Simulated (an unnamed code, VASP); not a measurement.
## MgC8: VASP beside the unnamed code

The input INCAR:

```
SYSTEM = MgC8
ALGO     = Normal         ! electronic algorithm
EDIFF    = 1E-7           ! SCF threshold, eV
EDIFFG   = -0.01          ! ionic threshold
ENCUT    = 840            ! plane-wave cutoff, eV
GGA      = PE             ! functional
GGA_COMPAT= .False.      
IBRION   = 2              ! ionic algorithm
ISIF     = 3              ! what is computed and relaxed
ISMEAR   = 0              ! smearing method
LASPH    = .True.         ! aspherical terms in the spheres
LCHARG   = .False.        ! write CHGCAR
LREAL    = .False.        ! projectors in reciprocal space
LWAVE    = .False.        ! write WAVECAR
NELM     = 120            ! most SCF steps
NELMIN   = 4            
NSW      = 100            ! ionic steps
PREC     = Accurate       ! precision mode
SIGMA    = 0.01           ! smearing width, eV
```

File KPOINTS:

```
k-points
0
Gamma
  6 6 8
  0 0 0
```

POSCAR

```
MgC8
1.0
    6.3715448126      0.0000000000      0.0000000000
   -3.1857724063      5.5179196691      0.0000000000
    0.0000000000      0.0000000000      4.7375501461
Mg C
1 8
Direct
    0.0000000000      0.0000000000      0.5000000000
    0.6032202728      0.0000000000      0.5000000000
    0.0000000000      0.6032202728      0.5000000000
    0.3967797272      0.3967797272      0.5000000000
    0.3967797272      0.0000000000      0.5000000000
    0.0000000000      0.3967797272      0.5000000000
    0.6032202728      0.6032202728      0.5000000000
    0.3333333333      0.6666666667      0.5000000000
    0.6666666667      0.3333333333      0.5000000000
```

Input for the unnamed code:

```yaml
crystal:
  lattice:
    - [6.3715448126, 0.0, 0.0]
    - [-3.1857724063, 5.5179196691, 0.0]
    - [0.0, 0.0, 4.7375501461]
  atoms:
    - { symbol: Mg, position: [0.0, 0.0, 0.5] }
    - { symbol: C, position: [0.6032202728, 0.0, 0.5] }
    - { symbol: C, position: [0.0, 0.6032202728, 0.5] }
    - { symbol: C, position: [0.3967797272, 0.3967797272, 0.5] }
    - { symbol: C, position: [0.3967797272, 0.0, 0.5] }
    - { symbol: C, position: [0.0, 0.3967797272, 0.5] }
    - { symbol: C, position: [0.6032202728, 0.6032202728, 0.5] }
    - { symbol: C, position: [0.3333333333, 0.6666666667, 0.5] }
    - { symbol: C, position: [0.6666666667, 0.3333333333, 0.5] }
basis:
  ecutwfc: 420
kpoints:
  mp_grid: { grid: [6, 6, 8] }
hamiltonian:
  xc: pbe
scf:
  occupations: { method: gaussian, width: 0.01 }
output:
  forces: true
  stress: true
  eigenvalues: true
  write_density: true
  write_potential: true
  elf: true
  volumetric_format: npy
relax:
  adjacent_minimum: "off"
  f_tol: 0.01
  max_steps: 80
  cell: { stress_tol: 0.05 }
```

Alike in both runs: task relaxation of cell and atoms; functional PBE; k mesh 6 × 6 × 8; occupations gaussian, width 0.01 eV; no spin polarisation.

|  | VASP | unnamed code |
| --- | --- | --- |
| version | VASP 6.6.1 | unnamed code |
| potentials or method | VASP PAW PBE potentials, release 64 (Mg_sv, C) | scalar-relativistic, plane waves, PAW |
| plane-wave cutoff (eV) | 840 | 420 |
| valence electrons in the cell | 42 | 42 |

The unnamed code gave:

| Item | Value |
| --- | --- |
| gap on the k mesh at the Fermi level, each at its own relaxed structure (eV) | none |
| relaxed volume (Å³/atom) | 23.44 |
| relaxed length of the cell vector where the two differ most in proportion (Å) | 6.068 |

Task: Estimate VASP's values.

Result: gap on the k mesh at the Fermi level, each at its own relaxed structure (eV): none; relaxed volume (Å³/atom): 19.40; relaxed length of the cell vector where the two differ most in proportion (Å): 5.026.

A gap of «none» marks a metal or a gap that the smearing closes. One of these differences is far larger than is usual between the two programs; its cause wasn't traced. The unnamed code's warnings: xc potential rough in thin density.

Cost of the runs:

- unnamed code: 247 s of wall time on 1 thread of an Intel Xeon Platinum 8375C (Ice Lake), started by `dft run input.yaml --threads 1 --pin off --max-ram 2048MiB --backend cpu --events-out ev --progress --plain --runs-dir out`.

Each time is that of a single run on a host shared with other jobs, which can slow it. The unnamed code's time covers its whole relaxation, of 25 steps. The unnamed code was a development build. These times show the scale of the cost.
